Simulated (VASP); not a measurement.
Wanted: the native input for a VASP 6.6.1 run.

- Task: single point
- Functional: PBEsol
- Potentials or basis: VASP PAW PBE potentials, release 64 (Ba_sv, Hf_pv, O)
- Cutoff: 600 eV
- k mesh: 4 × 4 × 6
- Occupations: fermi-dirac, width 0.05 eV
- Spin: no spin polarisation
- Dipole correction: no
- Further INCAR settings: ALGO = Normal; EDIFF = 1e-06; NBANDS = 36

The structure of Ba2HfO4 lies in POSCAR:

```
Ba2HfO4
1.0
    6.2199240285      0.7129997698      0.0032183361
    0.6950202193      6.2219319149     -0.0038758146
   -0.0020569547      0.0024775175      3.6534925226
Ba Hf O
2 1 4
Direct
    0.4767083069     -0.0437870425      0.5595047594
    0.0531567528      0.5326618989      0.5594853937
   -0.0304817255      0.0398516505      0.0594905143
    0.2212054733      0.7881613088      0.0594738926
    0.1899199682      0.2402599597      0.0594735836
    0.7691071251      0.8194524523      0.0594899991
    0.8527680556      0.1566042057     -0.4405012022
```

The input as run:

INCAR

```
PREC = Accurate
ENCUT = 600
EDIFF = 1E-6
ISMEAR = -1
SIGMA = 0.05
LREAL = False
LASPH = True
NELM = 120
ALGO = Normal
ISIF = 2
LWAVE = False
LCHARG = False
GGA = PS
NBANDS = 36
GGA_COMPAT = False
```

KPOINTS

```
regular mesh
0
Gamma
  4 4 6
```

Potentials or basis: VASP PAW PBE potentials, release 64 (Ba_sv, Hf_pv, O).

The run is started by

```sh
$ cat potpaw_PBE.64/Ba_sv/POTCAR potpaw_PBE.64/Hf_pv/POTCAR potpaw_PBE.64/O/POTCAR > POTCAR
$ mpirun -np 1 vasp_std > vasp.out
```

Results of the run:

The pressure is 0.7 GPa. The largest force is 0.224 eV/Å. The band gap on the k mesh is 2.99 eV.

Caveat: the PAW data sets were made with another functional, which shifts forces and pressure a little; spin-orbit coupling is left out, which moves the levels of the heavy elements.

Run time: 12 min on 1 thread of Oxide Virtual Turin-like Processor (shared host), peak memory 0.42 GiB.
